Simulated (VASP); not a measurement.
Set up this calculation in VASP 6.6.1, as the native input.

```
Task                   : single point
Functional             : PBE
Potentials or basis    : VASP PAW PBE potentials, release 64 (Fe, N)
Cutoff                 : 600 eV
k mesh                 : 3 × 3 × 3
Occupations            : gaussian, width 0.15 eV
Spin                   : collinear spin, ferromagnetic start
Starting moments       : [4.0, 4.0, 4.0, 0.0, 0.0] μB
Dipole correction      : no
Further INCAR settings : ALGO = Normal; EDIFF = 1e-06; NBANDS = 29
```

The structure of Fe3N2 lies in POSCAR:

```
Fe3N2
1.0
    2.2433370713      1.2951912620      2.4892089832
   -2.2433370713      1.2951912620      2.4892089832
    0.0000000000     -2.5903825240      2.4892089832
Fe N
3 2
Direct
    0.5000000000      0.1725345143      0.8274654857
    0.8274654857      0.5000000000      0.1725345143
    0.1725345143      0.8274654857      0.5000000000
    0.3198448192      0.3198448192      0.3198448192
    0.6801551808      0.6801551808      0.6801551808
```

The cell was generated, and may not be a known phase.

One way to write it, as run:

INCAR

```
SYSTEM = Fe3N2
ALGO = Normal ; EDIFF = 1E-6
ENCUT = 600 ; GGA = PE
GGA_COMPAT = .False. ; ISIF = 2
ISMEAR = 0 ; ISPIN = 2
LASPH = .True. ; LCHARG = .False.
LMAXMIX = 4 ; LORBIT = 11
LREAL = .False. ; LWAVE = .False.
MAGMOM = 4 4 4 0 0 ; NBANDS = 29
NELM = 200 ; PREC = Accurate
SIGMA = 0.15
```

KPOINTS

```
k-points
0
Gamma
  3 3 3
  0 0 0
```

Potentials or basis: VASP PAW PBE potentials, release 64 (Fe, N).

Launch:

```console
$ cat potpaw_PBE.64/Fe/POTCAR potpaw_PBE.64/N/POTCAR > POTCAR
$ mpirun -np 1 vasp_std > vasp.out
```

It gave:

- Pressure: 1.2 GPa
- Largest force: 0.039 eV/Å
- Net moment: 0.38 μB per cell
- Site moments: Fe +0.13; N -0.01 μB
- Valence electrons inside the program's atomic spheres: Fe 7.63; N 3.69

Caveat: the k points lie up to 0.61 Å⁻¹ apart.

Wall time 42 s on 1 thread of Intel Xeon 8481C, on a shared host, peak memory 0.19 GiB.
